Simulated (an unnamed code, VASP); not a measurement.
# Two plane-wave programs on W3N

Contents of INCAR:

```
SYSTEM = W3N
ALGO = Normal ; DIPOL = 0.5 0.5 0.366
EDIFF = 1E-6 ; ENCUT = 520
GGA = PS ; GGA_COMPAT = .FALSE.
IDIPOL = 3 ; ISIF = 2
ISMEAR = 0 ; ISPIN = 2
LASPH = .TRUE. ; LCHARG = .FALSE.
LDIPOL = .TRUE. ; LMAXMIX = 4
LORBIT = 11 ; LREAL = .FALSE.
LWAVE = .FALSE. ; MAGMOM = 0 0 0 3
NBANDS = 36 ; NELM = 200
NELMDL = -8 ; PREC = Accurate
SIGMA = 0.1
```

The input KPOINTS:

```
k-points
0
G
  12 12 1
  0 0 0
```

POSCAR

```
W3N
1.0
    2.8270069230      0.0000000000      0.0000000000
   -1.4135034615      2.4482598120      0.0000000000
    0.0000000000      0.0000000000     21.6494001869
W N
3 1
Direct
    0.6666666667      0.3333333333      0.1847626246
    0.3333333333      0.6666666667      0.2921453723
    0.0000000000      0.0000000000      0.3995214700
    0.6666666667     -0.6666666667      0.5884412537
```

Input for the unnamed code:

```yaml
crystal:
  lattice:
    - [2.827006923, 0.0, 0.0]
    - [-1.4135034615, 2.448259812, 0.0]
    - [0.0, 0.0, 21.6494001869]
  atoms:
    - { symbol: W, position: [0.6666666667, 0.3333333333, 0.1847626246] }
    - { symbol: W, position: [0.3333333333, 0.6666666667, 0.2921453723] }
    - { symbol: W, position: [0.0, 0.0, 0.39952147] }
    - { symbol: "N", position: [0.6666666667, -0.6666666667, 0.5884412537], spin: 3.0 }
basis:
  ecutwfc: 420
kpoints:
  mp_grid: { grid: [12, 12, 1] }
hamiltonian:
  xc: pbesol
scf:
  occupations: { method: gaussian, width: 0.1 }
output:
  forces: true
  eigenvalues: true
  populations: true
magnetization:
  spin_polarized: true
efield:
  axis: 3
  dipole_correction: true
  ramp_width: 0.04
```

Alike in both runs: task single point; functional PBEsol; k mesh 12 × 12 × 1; occupations gaussian, width 0.1 eV; collinear spin.

|  | VASP | unnamed code |
| --- | --- | --- |
| version | VASP 6.6.1 | unnamed code |
| potentials or method | VASP PAW PBE potentials, release 64 (W_sv, N) | scalar-relativistic, plane waves, PAW |
| plane-wave cutoff (eV) | 520 | 420 |
| valence electrons in the cell | 47 | 47 |

The unnamed code gave:

| Item | Value |
| --- | --- |
| gap on the k mesh at the Fermi level (eV) | none |
| rms of the force components (eV/Å) | 0.038 |
| net moment per atom (μB) | 0.74 |
| size of the moment on the site where the two differ most (μB) | 2.70 |

Task: Which values does VASP return?

Result: gap on the k mesh at the Fermi level (eV): none; rms of the force components (eV/Å): 0.046; net moment per atom (μB): 0.74; size of the moment on the site where the two differ most (μB): 1.95.

VASP's potentials were made for PBE, not for PBEsol. Site moments also hang on the region over which each program counts them. Atom by atom the forces differ by 0.012 eV/Å (rms over components). A gap of «none» marks a metal or a gap that the smearing closes.

Spin-orbit coupling is off throughout.

Time and hardware:

- unnamed code: 18 s of wall time on 1 thread of an Intel Xeon Platinum 8375C (Ice Lake), started by `dft run input.yaml --threads 1 --pin off --max-ram 3072MiB --backend cpu --events-out ev --progress --plain --runs-dir out`.

Each run was timed once on a host shared with other jobs, which can slow it. A run may also have computed things that aren't shown. The unnamed code was a development build.
